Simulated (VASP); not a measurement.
# Li2O (Fm-3m) in VASP: notebook

The runs below take Li2O through single point, with r2SCAN.

Everything below comes from runs of VASP 6.6.1. Logs are shortened: lines on timing, memory, paths and dates and some standing lists are left out, and cuts for length are marked.

**1. The cell of the first run**

Symmetry: Fm-3m, No. 225, cubic system. Conventional cell: a = 4.559 Å, b = 4.559 Å, c = 4.559 Å, α = 90.00°, β = 90.00°, γ = 90.00°. Within 2.6 Å of O (site symmetry m-3m) lie 8 Li at 1.97 Å. Li (site symmetry -43m) has 4 O at 1.97 Å and 6 Li at 2.28 Å within 2.6 Å.

**2. Single point, r2SCAN (volume scaled by 0.94)**

Contents of POSCAR:

```
Li2O
1.0
    0.0000000000      2.2793542295      2.2793542295
    2.2793542295      0.0000000000      2.2793542295
    2.2793542295      2.2793542295      0.0000000000
O Li
1 2
Direct
    0.0000000000      0.0000000000      0.0000000000
    0.2500000000      0.2500000000      0.2500000000
    0.7500000000      0.7500000000      0.7500000000
```

Contents of INCAR.step1:

```
PREC = Accurate
ENCUT = 830
ISMEAR = -1
SIGMA = 0.05
LREAL = F
LASPH = T
NELM = 120
NBANDS = 13
GGA = PE
ALGO = Normal
EDIFF = 1E-5
LWAVE = T
LCHARG = F
GGA_COMPAT = F
```

Contents of INCAR.step2:

```
PREC = Accurate
ENCUT = 830
EDIFF = 1E-6
ISMEAR = -1
SIGMA = 0.05
LREAL = F
LASPH = T
NELM = 120
ALGO = Normal
ISIF = 2
LWAVE = F
LCHARG = F
METAGGA = R2SCAN
LMIXTAU = T
NBANDS = 13
ISTART = 1
GGA_COMPAT = F
```

Contents of KPOINTS:

```
Automatic mesh
0
Gamma
  10 10 10
```

Potentials or basis: VASP PAW PBE potentials, release 64 (O, Li_sv).

On the command line:

```console
$ cat potpaw_PBE.64/O/POTCAR potpaw_PBE.64/Li_sv/POTCAR > POTCAR
$ cp INCAR.step1 INCAR
$ mpirun -np 1 vasp_std > vasp.out
$ cp INCAR.step2 INCAR
$ mpirun -np 1 vasp_std > vasp.out
```

OUTCAR:

```text
PREC = Accurate
   ENCUT = 830
   EDIFF = 1E-6
   ISMEAR = -1
   LREAL = F
   LASPH = T
   NELM = 120
   ISIF = 2
   METAGGA = R2SCAN
   ISTART = 1

 ion  position               nearest neighbor table
   1  0.000  0.000  0.000-   3 1.97   3 1.97   3 1.97   2 1.97   3 1.97   2 1.97   2 1.97   2 1.97

   2  0.250  0.250  0.250-   1 1.97   1 1.97   1 1.97   1 1.97   3 2.28   3 2.28   3 2.28   3 2.28
                             3 2.28   3 2.28
   3  0.750  0.750  0.750-   1 1.97   1 1.97   1 1.97   1 1.97   2 2.28   2 2.28   2 2.28   2 2.28
                             2 2.28   2 2.28

  LATTYP: Found a face centered cubic cell.
 ALAT       =     4.5587084590

  Lattice vectors:

 A1 = (   0.0000000000,   2.2793542295,   2.2793542295)
 A2 = (   2.2793542295,   0.0000000000,   2.2793542295)
 A3 = (   2.2793542295,   2.2793542295,   0.0000000000)

Analysis of symmetry for initial positions (statically):
=====================================================================
 Subroutine PRICEL returns:
 Original cell was already a primitive cell.

 Routine SETGRP: Setting up the symmetry group for a
 face centered cubic supercell.

 Subroutine GETGRP returns: Found 48 space group operations
 (whereof 48 operations were pure point group operations)
 out of a pool of 48 trial point group operations.

The static configuration has the point symmetry O_h .

Analysis of symmetry for dynamics (positions and initial velocities):
=====================================================================
 Subroutine PRICEL returns:
 Original cell was already a primitive cell.

 Routine SETGRP: Setting up the symmetry group for a
 face centered cubic supercell.

 Subroutine GETGRP returns: Found 48 space group operations
 (whereof 48 operations were pure point group operations)
 out of a pool of 48 trial point group operations.

The dynamic configuration has the point symmetry O_h .

 Subroutine INISYM returns: Found 48 space group operations
 (whereof 48 operations are pure point group operations),
 and found     1 'primitive' translations

----------------------------------------------------------------------------------------

                                     Primitive cell

  volume of cell :      23.6846

  direct lattice vectors                    reciprocal lattice vectors
     0.000000000  2.279354229  2.279354229    -0.219360376  0.219360376  0.219360376
     2.279354229  0.000000000  2.279354229     0.219360376 -0.219360376  0.219360376
     2.279354229  2.279354229  0.000000000     0.219360376  0.219360376 -0.219360376

  length of vectors
     3.223493665  3.223493665  3.223493665     0.379943316  0.379943316  0.379943316

  position of ions in fractional coordinates (direct lattice)
     0.000000000  0.000000000  0.000000000
     0.250000000  0.250000000  0.250000000
     0.750000000  0.750000000  0.750000000

  ion indices of the primitive-cell ions
   primitive index   ion index
                 1           1
                 2           2
                 3           3

----------------------------------------------------------------------------------------

 KPOINTS: Automatic mesh

Automatic generation of k-mesh.
 Grid dimensions read from file:
 generate k-points for:   10   10   10

 Generating k-lattice:

  Cartesian coordinates                     Fractional coordinates (reciprocal lattice)
    -0.021936038  0.021936038  0.021936038     0.100000000  0.000000000  0.000000000
     0.021936038 -0.021936038  0.021936038     0.000000000  0.100000000  0.000000000
     0.021936038  0.021936038 -0.021936038     0.000000000  0.000000000  0.100000000

  Length of vectors
     0.037994332  0.037994332  0.037994332

  Shift w.r.t. Gamma in fractional coordinates (k-lattice)
     0.000000000  0.000000000  0.000000000

 Subroutine IBZKPT returns following result:
 ===========================================

 Found     47 irreducible k-points:

 Following reciprocal coordinates:
            Coordinates               Weight
  0.000000  0.000000  0.000000      1.000000
  0.100000  0.000000  0.000000      8.000000
  0.200000  0.000000  0.000000      8.000000
  0.300000  0.000000  0.000000      8.000000
  0.400000  0.000000  0.000000      8.000000
  0.500000  0.000000  0.000000      4.000000
[... 16 lines left out ...]
  0.300000  0.300000  0.000000      6.000000
  0.400000  0.300000  0.000000     24.000000
 [... further k-points ...]
   k-points           NKPTS =     47   k-points in BZ     NKDIM =     47   number of bands    NBANDS=     13
   number of dos      NEDOS =    301   number of ions     NIONS =      3
   total plane-waves  NPLWV =  27000
   dimension x,y,z NGX =    30 NGY =   30 NGZ =   30
   dimension x,y,z NGXF=    60 NGYF=   60 NGZF=   60
   ions per type =               1   2
   NGX,Y,Z   is equivalent  to a cutoff of  15.47, 15.47, 15.47 a.u.
   NGXF,Y,Z  is equivalent  to a cutoff of  30.94, 30.94, 30.94 a.u.
 SYSTEM =  unknown system
   PREC   = accura    normal or accurate (medium, high low for compatibility)
   ISTART =      1    job   : 0-new  1-cont  2-samecut
   ICHARG =      0    charge: 1-file 2-atom 10-const
   ISPIN  =      1    spin polarized calculation?
   LNONCOLLINEAR =      F non collinear calculations
   LSORBIT =      F    spin-orbit coupling
   LASPH  =      T    aspherical Exc in radial PAW
   ENCUT  =  830.0 eV  61.00 Ry    7.81 a.u.   7.57  7.57  7.57*2*pi/ulx,y,z
   NELM   =    120;   NELMIN=  2; NELMDL=  0     # of ELM steps
   EDIFF  = 0.1E-05   stopping-criterion for ELM
   LREAL  =      F    real-space projection
   EDIFFG = 0.1E-04   stopping-criterion for IOM
   NSW    =      0    number of steps for IOM
   IBRION =     -1    ionic relax: 0-MD 1-quasi-New 2-CG
   NFREE  =      0    steps in history (QN), initial steepest desc. (CG)
   ISIF   =      2    stress and relaxation
   ISYM   =      2    0-nonsym 1-usesym 2-fastsym
   POTIM  = 0.5000    time-step for ionic-motion
   TEBEG  =    0.0;   TEEND  =   0.0 temperature during run
   PSTRESS=    0.0 pullay stress
   NELECT =      12.0000    total number of electrons
   NUPDOWN=      -1.0000    fix difference up-down
   EMIN   =  10.00;   EMAX   =-10.00  energy-range for DOS
   EFERMI =   0.00;   METHOD = LEGACY
   ISMEAR =    -1;   SIGMA  =   0.05  broadening in eV -4-tet -1-fermi 0-gaus
   EFERMI_NEDOS =   21; number of points for ismear=-14 and -15
   IALGO  =     38    algorithm
   IMIX   =      4    mixing-type and parameters
     AMIX     =   0.40;   BMIX     =  1.00
     AMIX_MAG =   1.60;   BMIX_MAG =  1.00
  volume/ion in A,a.u.               =       7.89        53.28
  Fermi-wavevector in a.u.,A,eV,Ry     =   1.305109  2.466298 23.174930  1.703309
  Thomas-Fermi vector in A             =   2.436000
   LORBIT       =      0    0 simple, 1 ext, 2 COOP (PROOUT), +10 PAW based schemes
   METAGGA = R2SCAN    functional components
   LHFCALC =     F    Hartree Fock is set to
   AEXX    =    0.0000 exact exchange contribution
   IVDW    =     0    specifies the selected vdW correction
   LEPSILON=     F    determine dielectric tensor
   LRPA    =     F    only Hartree local field effects (RPA)
 non-spin polarized calculation
  energy-cutoff  :      830.00
  volume of cell :       23.68
 maximum number of plane-waves:      1307
   NGX = 15   NGY = 15   NGZ = 15

 number of electron      12.0000003 magnetization

 Free energy of the ion-electron system (eV)
  ---------------------------------------------------
  ext. energy  EPLUGINS =         0.00000000
  ---------------------------------------------------
  free energy    TOTEN  =       -16.84074054 eV

  energy without entropy =      -16.84074054  energy(sigma->0) =      -16.84074054

 E-fermi :   2.1865     XC(G=0): -10.4534

 val. band max:        1.1473098001   @ k =   0.0000   0.0000   0.0000
 cond. band min:       6.8973618194   @ k =   0.5000   0.5000   0.0000
 fundamental gap:      5.7500520194
 Fermi energy:         2.1865225932

 k-point     1 :       0.0000    0.0000    0.0000
  band No.  band energies     occupation
      1     -43.0918      2.00000
      2     -42.7309      2.00000
      3     -15.2846      2.00000
      4       1.1473      2.00000
      5       1.1473      2.00000
      6       1.1473      2.00000
      7       7.5751      0.00000
      8      14.4919      0.00000
      9      14.4919      0.00000
     10      14.4919      0.00000
     11      21.7961      0.00000
     12      21.7961      0.00000
     13      21.7961      0.00000

 k-point     2 :       0.1000    0.0000    0.0000
  band No.  band energies     occupation
      1     -43.0814      2.00000
      2     -42.7383      2.00000
      3     -15.2670      2.00000
      4       0.8119      2.00000
      5       1.0983      2.00000
      6       1.0983      2.00000
      7       7.8378      0.00000
      8      14.5255      0.00000
      9      14.6466      0.00000
     10      14.6466      0.00000
     11      20.6002      0.00000
     12      20.6002      0.00000
     13      22.1720      0.00000

 k-point     3 :       0.2000    0.0000    0.0000
  band No.  band energies     occupation
      1     -43.0516      2.00000
      2     -42.7602      2.00000
      3     -15.2192      2.00000
      4       0.0252      2.00000
      5       0.9751      2.00000
      6       0.9751      2.00000
      7       8.5237      0.00000
      8      14.4773      0.00000
      9      14.9084      0.00000
     10      14.9084      0.00000
     11      19.5660      0.00000
     12      19.5660      0.00000
     13      23.1755      0.00000
[... 305 lines left out ...]
 k-point    23 :       0.3000    0.3000    0.0000
  band No.  band energies     occupation
      1     -42.9979      2.00000
      2     -42.7965      2.00000
      3     -15.1256      2.00000
      4      -0.0990      2.00000
      5       0.1571      2.00000
      6       0.1571      2.00000
      7       7.9804      0.00000
      8      15.4883      0.00000
      9      15.4883      0.00000
     10      16.5196      0.00000
     11      16.9564      0.00000
     12      24.5997      0.00000
     13      26.8065      0.00000

 k-point    24 :       0.4000    0.3000    0.0000
  band No.  band energies     occupation
      1     -42.9718      2.00000
      2     -42.8160      2.00000
      3     -15.0874      2.00000
      4      -0.5123      2.00000
      5       0.0124      2.00000
      6       0.0872      2.00000
      7       7.8958      0.00000
      8      15.3056      0.00000
      9      15.7008      0.00000
     10      16.9342      0.00000
     11      17.8114      0.00000
     12      24.2122      0.00000
     13      25.3992      0.00000

 [... further k-points ...]

------------------------ aborting loop because EDIFF is reached ----------------------------------------

  FORCE on cell =-STRESS in cart. coord.  units (eV):
  Direction    XX          YY          ZZ          XY          YZ          ZX
  --------------------------------------------------------------------------------------
  -------------------------------------------------------------------------------------
  Total        0.1746230      0.1746230      0.1746230     -0.0000000     -0.0000000     -0.0000000
  in kB       11.8126322     11.8126322     11.8126322     -0.0000000     -0.0000000     -0.0000000
  external PRESSURE =      11.8126322 kB  Pullay stress =       0.0000000 kB

 VOLUME and BASIS-vectors are now :
 -----------------------------------------------------------------------------
  energy-cutoff  :      830.00
  volume of cell :       23.68
      direct lattice vectors                 reciprocal lattice vectors
     0.000000000  2.279354229  2.279354229    -0.219360376  0.219360376  0.219360376
     2.279354229  0.000000000  2.279354229     0.219360376 -0.219360376  0.219360376
     2.279354229  2.279354229  0.000000000     0.219360376  0.219360376 -0.219360376

 POSITION                                       TOTAL-FORCE (eV/Angst)
 -----------------------------------------------------------------------------------
      0.00000      0.00000      0.00000        -0.000000     -0.000000      0.000000
      1.13968      1.13968      1.13968        -0.000000     -0.000000     -0.000000
      3.41903      3.41903      3.41903         0.000000      0.000000      0.000000
 -----------------------------------------------------------------------------------
    total drift:                                0.000000     -0.000000      0.000000

  FREE ENERGIE OF THE ION-ELECTRON SYSTEM (eV)
  ---------------------------------------------------
  free  energy   TOTEN  =       -16.8407405387 eV

  energy  without entropy=      -16.8407405386  energy(sigma->0) =      -16.84074054
```

Run time: 51 s. Hardware: 1 thread of Intel Xeon 6975P-C (Granite Rapids), shared host; peak memory 0.17 GiB.

What came out:

- Free energy: -16.8407 eV
- Pressure: 1.2 GPa
- Band gap on the k mesh: 5.75 eV, indirect (least direct gap 6.43 eV)

Levels at points of the mesh, in eV from the valence-band top:
| k point | band 3 | band 4 | band 5 | band 6 | band 7 | band 8 | band 9 | band 10 |
| --- | --- | --- | --- | --- | --- | --- | --- | --- |
| (0.00, 0.00, 0.00) | -16.43 | 0.00 | 0.00 | 0.00 | 6.43 | 13.34 | 13.34 | 13.34 |
| (0.50, 0.00, 0.00) | -16.23 | -2.81 | -0.46 | -0.46 | 10.35 | 11.30 | 13.29 | 13.29 |
| (0.50, 0.50, 0.00) | -16.19 | -1.59 | -1.45 | -1.45 | 5.75 | 15.15 | 15.15 | 16.60 |

Caveat: the PAW data sets were made with another functional, which shifts forces and pressure a little. A k mesh can miss the band edges.

**3. Single point, r2SCAN (volume scaled by 0.96)**

Contents of POSCAR:

```
Li2O
1.0
    0.0000000000      2.2954065487      2.2954065487
    2.2954065487      0.0000000000      2.2954065487
    2.2954065487      2.2954065487      0.0000000000
O Li
1 2
Direct
    0.0000000000      0.0000000000      0.0000000000
    0.2500000000      0.2500000000      0.2500000000
    0.7500000000      0.7500000000      0.7500000000
```

Contents of INCAR.step1:

```
ALGO = Normal
EDIFF = 1E-5
ENCUT = 830
GGA = PE
GGA_COMPAT = False
ISMEAR = -1
LASPH = True
LCHARG = False
LREAL = False
LWAVE = True
NBANDS = 13
NELM = 120
PREC = Accurate
SIGMA = 0.05
```

Contents of INCAR.step2:

```
ALGO = Normal
EDIFF = 1E-6
ENCUT = 830
GGA_COMPAT = False
ISIF = 2
ISMEAR = -1
ISTART = 1
LASPH = True
LCHARG = True
LELF = True
LMIXTAU = True
LREAL = False
LVHAR = True
LWAVE = False
METAGGA = R2SCAN
NBANDS = 13
NELM = 120
PREC = Accurate
SIGMA = 0.05
```

Contents of KPOINTS:

```
k-points
0
Gamma
  10 10 10
```

Potentials or basis: VASP PAW PBE potentials, release 64 (O, Li_sv).

On the command line:

```console
$ cat potpaw_PBE.64/O/POTCAR potpaw_PBE.64/Li_sv/POTCAR > POTCAR
$ cp INCAR.step1 INCAR
$ mpirun -np 1 vasp_std > vasp.out
$ cp INCAR.step2 INCAR
$ mpirun -np 1 vasp_std > vasp.out
```

OUTCAR:

```text
EDIFF = 1E-6
   ENCUT = 830
   ISIF = 2
   ISMEAR = -1
   ISTART = 1
   LASPH = True
   LREAL = False
   METAGGA = R2SCAN
   NELM = 120
   PREC = Accurate

 ion  position               nearest neighbor table
   1  0.000  0.000  0.000-   3 1.99   3 1.99   3 1.99   2 1.99   3 1.99   2 1.99   2 1.99   2 1.99

   2  0.250  0.250  0.250-   1 1.99   1 1.99   1 1.99   1 1.99   3 2.30   3 2.30   3 2.30   3 2.30
                             3 2.30   3 2.30
   3  0.750  0.750  0.750-   1 1.99   1 1.99   1 1.99   1 1.99   2 2.30   2 2.30   2 2.30   2 2.30
                             2 2.30   2 2.30

  LATTYP: Found a face centered cubic cell.
 ALAT       =     4.5908130974

  Lattice vectors:

 A1 = (   0.0000000000,   2.2954065487,   2.2954065487)
 A2 = (   2.2954065487,   0.0000000000,   2.2954065487)
 A3 = (   2.2954065487,   2.2954065487,   0.0000000000)

Analysis of symmetry for initial positions (statically):
=====================================================================
 Subroutine PRICEL returns:
 Original cell was already a primitive cell.

 Routine SETGRP: Setting up the symmetry group for a
 face centered cubic supercell.
[... 183 lines left out ...]
      7       7.2752      0.00000
      8      14.2402      0.00000
      9      14.2402      0.00000
     10      14.2402      0.00000
     11      21.4416      0.00000
     12      21.4416      0.00000
     13      21.4416      0.00000
[... 354 lines left out ...]
  band No.  band energies     occupation
      1     -43.1162      2.00000
      2     -42.9704      2.00000
      3     -15.1711      2.00000
      4      -0.6055      2.00000
      5      -0.0753      2.00000
      6      -0.0114      2.00000
      7       7.7022      0.00000
      8      14.9765      0.00000
      9      15.3920      0.00000
     10      16.5537      0.00000
     11      17.4548      0.00000
     12      23.7458      0.00000
     13      24.9837      0.00000

 [... further k-points ...]

------------------------ aborting loop because EDIFF is reached ----------------------------------------

  FORCE on cell =-STRESS in cart. coord.  units (eV):
  Direction    XX          YY          ZZ          XY          YZ          ZX
  --------------------------------------------------------------------------------------
  -------------------------------------------------------------------------------------
  Total       -0.1440625     -0.1440625     -0.1440625      0.0000000     -0.0000000     -0.0000000
  in kB       -9.5422915     -9.5422915     -9.5422915      0.0000000     -0.0000000     -0.0000000
  external PRESSURE =      -9.5422915 kB  Pullay stress =       0.0000000 kB

 VOLUME and BASIS-vectors are now :
 -----------------------------------------------------------------------------
  energy-cutoff  :      830.00
  volume of cell :       24.19
      direct lattice vectors                 reciprocal lattice vectors
     0.000000000  2.295406549  2.295406549    -0.217826337  0.217826337  0.217826337
     2.295406549  0.000000000  2.295406549     0.217826337 -0.217826337  0.217826337
     2.295406549  2.295406549  0.000000000     0.217826337  0.217826337 -0.217826337

 POSITION                                       TOTAL-FORCE (eV/Angst)
 -----------------------------------------------------------------------------------
      0.00000      0.00000      0.00000        -0.000000     -0.000000     -0.000000
      1.14770      1.14770      1.14770         0.000000      0.000000      0.000000
      3.44311      3.44311      3.44311        -0.000000     -0.000000     -0.000000
 -----------------------------------------------------------------------------------
    total drift:                                0.000000     -0.000000      0.000000

  FREE ENERGIE OF THE ION-ELECTRON SYSTEM (eV)
  ---------------------------------------------------
  free  energy   TOTEN  =       -16.8416524098 eV

  energy  without entropy=      -16.8416524098  energy(sigma->0) =      -16.84165241
```

OSZICAR.step1:

```text
N       E                     dE             d eps       ncg     rms          rms(c)
DAV:   1     0.572146239611E+02    0.57215E+02   -0.75502E+03  1222   0.137E+03
DAV:   2    -0.101198404378E+02   -0.67334E+02   -0.63732E+02  1475   0.273E+02
DAV:   3    -0.160302631523E+02   -0.59104E+01   -0.58568E+01  2222   0.589E+01
DAV:   4    -0.161301640185E+02   -0.99901E-01   -0.99889E-01  1438   0.774E+00
DAV:   5    -0.161312312304E+02   -0.10672E-02   -0.10672E-02  1745   0.621E-01    0.749E+00
DAV:   6    -0.143857854464E+02    0.17454E+01   -0.82821E+00  1277   0.153E+01    0.281E+00
DAV:   7    -0.143557412598E+02    0.30044E-01   -0.18085E-01  1535   0.301E+00    0.150E+00
DAV:   8    -0.143553232559E+02    0.41800E-03   -0.67652E-02  1512   0.257E+00    0.440E-01
DAV:   9    -0.143533023911E+02    0.20209E-02   -0.59730E-03  1508   0.650E-01    0.133E-01
DAV:  10    -0.143536983550E+02   -0.39596E-03   -0.87570E-04  1437   0.228E-01    0.533E-02
DAV:  11    -0.143536750018E+02    0.23353E-04   -0.44210E-05  1630   0.721E-02    0.130E-02
DAV:  12    -0.143536770323E+02   -0.20305E-05   -0.59119E-06  1495   0.243E-02
   1 F= -.14353677E+02 E0= -.14353677E+02  d E =-.482474E-10
```

It took 41 s on 1 thread of Intel Xeon 6975P-C (Granite Rapids), shared host; peak memory 0.18 GiB.

What came out:

```
Free energy            : -16.8417 eV
Pressure               : -1.0 GPa
Band gap on the k mesh : 5.71 eV, indirect (least direct gap 6.24 eV)
```

Caveat: the PAW data sets were made with another functional, which shifts forces and pressure a little. A k mesh can miss the band edges.
